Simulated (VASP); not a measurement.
# Cs: single point with PBE

The system is Cs.

```
Cs
1.0
    -2.82154    2.82154    4.20371
     2.82154   -2.82154    4.20371
     2.82154    2.82154   -4.20371
Cs
1
Direct
  0.00000 0.00000 0.00000
```

```
Program             : VASP 6.6.1
Task                : single point
Functional          : PBE
Potentials or basis : VASP PAW PBE potentials, release 64 (Cs_sv)
Cutoff              : 500 eV
k mesh              : 6 × 6 × 6
Occupations         : fermi-dirac, width 0.1 eV
Spin                : no spin polarisation
```

The pressure is -0.2 GPa. The band gap on the k mesh is zero (an odd number of electrons rules out a gap without spin polarisation).

Levels at points of the mesh, in eV from the Fermi level:
```
           k point  band 1  band 2  band 3  band 4  band 5  band 6  band 7  band 8  band 9  band 10
(0.00, 0.00, 0.00)  -23.93  -10.69  -10.69  -10.69   -1.51    2.28    2.44    2.44    3.16     3.46
(0.50, 0.00, 0.00)  -23.92  -10.77  -10.70  -10.70    0.03    0.67    2.15    2.36    3.95     3.95
(0.50, 0.50, 0.00)  -23.92  -10.76  -10.73  -10.72    0.41    1.11    1.33    3.49    3.59     3.65
(0.50, 0.50, 0.50)  -23.92  -10.76  -10.71  -10.71    0.30    1.08    1.19    3.69    3.77     3.77
```

Run time: 29 s on 1 thread of AMD EPYC 7R13 Processor (Zen 3), with other jobs on the host, peak memory 0.21 GiB.

Caveat: spin-orbit coupling is left out, which moves the levels of the heavy elements.
